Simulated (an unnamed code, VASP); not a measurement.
# One calculation of La2MoF, two programs

```
CELL_PARAMETERS angstrom
3.55377 0.01767 0.02844
-0.12535 3.54845 -0.02963
-0.53716 -0.43986 15.19166
ATOMIC_POSITIONS crystal
La 0.18411 0.67713 0.12968
La 0.74146 0.25514 0.62648
La 0.21246 0.71619 0.37144
La 0.66051 0.13040 0.87389
Mo 0.69729 0.19171 0.25006
Mo 0.11127 0.63779 0.74926
F 0.22739 0.23324 0.49768
F 0.16551 0.15842 0.00152
```

Change from the starting cell: the structure that the rattled cell fell into.

Alike in both runs: functional PBE; k mesh 6 × 6 × 1; occupations gaussian, width 0.1 eV; no spin polarisation.

The unnamed code relaxed the structure, and its values are those at the end. VASP's run is a single point on that final structure, the one shown.

```csv
,VASP,unnamed code
version,VASP 6.6.1,unnamed code
potentials or method,"VASP PAW PBE potentials, release 64 (La, Mo_sv, F)","scalar-relativistic, plane waves, PAW"
plane-wave cutoff (eV),600,420
valence electrons in the cell,86,86
```

The unnamed code gave:

```
gap on the k mesh at the Fermi level (eV) : none
pressure (GPa)                            : 0.2
rms of the force components (eV/Å)        : 0.015
```

**Question.** What did VASP give for the same quantities?

**Answer.** gap on the k mesh at the Fermi level (eV): none; pressure (GPa): 0.1; rms of the force components (eV/Å): 0.021.

A gap of «none» marks a metal or a gap that the smearing closes. With one functional, cell and mesh, what is left measures potentials, basis and numerics.

The k mesh is coarse, so the values compare programs but aren't converged. Neither program's run includes spin-orbit coupling.

Cost of the runs:

- unnamed code: 250 s of wall time on 1 thread of an Arm Neoverse V1, started by `dft run input.yaml --threads 1 --pin off --max-ram 2560MiB --backend cpu --events-out ev --progress --plain --runs-dir out`.

Each run was timed once on a host shared with other jobs, which can slow it. The unnamed code's time covers its whole relaxation, of 8 steps. The unnamed code was a development build.
